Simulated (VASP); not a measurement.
Runs of VASP 6.6.1 on BaS. The structure is that of space group Fm-3m (No. 225), or close to it. The cells are those of the table. 

```tsv
cell	gap on the mesh (eV)	pressure (GPa)
atoms relaxed from a = 4.633 Å, angles 60.0°, 2 atoms	(a)	-1.8
atoms relaxed from a = 4.603 Å, angles 60.0°, 2 atoms	2.55	-1.1
atoms relaxed from a = 4.482 Å, angles 60.0°, 2 atoms	2.42	2.6
atoms relaxed from a = 4.513 Å, angles 60.0°, 2 atoms	2.46	1.5
```

Alike in all rows: task relaxation of the atoms; level r2SCAN; potentials or basis VASP PAW PBE potentials, release 64 (Ba_sv, S); no spin polarisation; k mesh 8 × 8 × 8; cutoff (eV) 520; smearing fermi-dirac 0.02 eV.

Q: Fill in the values left out.

A: (a) 2.58.

Caveats: the relaxation stopped at its first step, so nothing moved; the PAW data sets were made with another functional, which shifts forces and pressure a little; spin-orbit coupling is left out, which moves the levels of the heavy elements.

A k mesh can miss the band edges, and the runs leave out spin-orbit coupling on Ba.

Cost: 4 timed runs behind this (r2SCAN relaxation; inputs of 2 atoms) needed 79 s to 2.4 min of wall time each, on one MPI rank of AMD EPYC 9R45 (Zen 5) or virtual AMD Turin. Launch command: `mpirun -np 1 vasp_std > vasp.out`. The hosts were shared with other jobs.
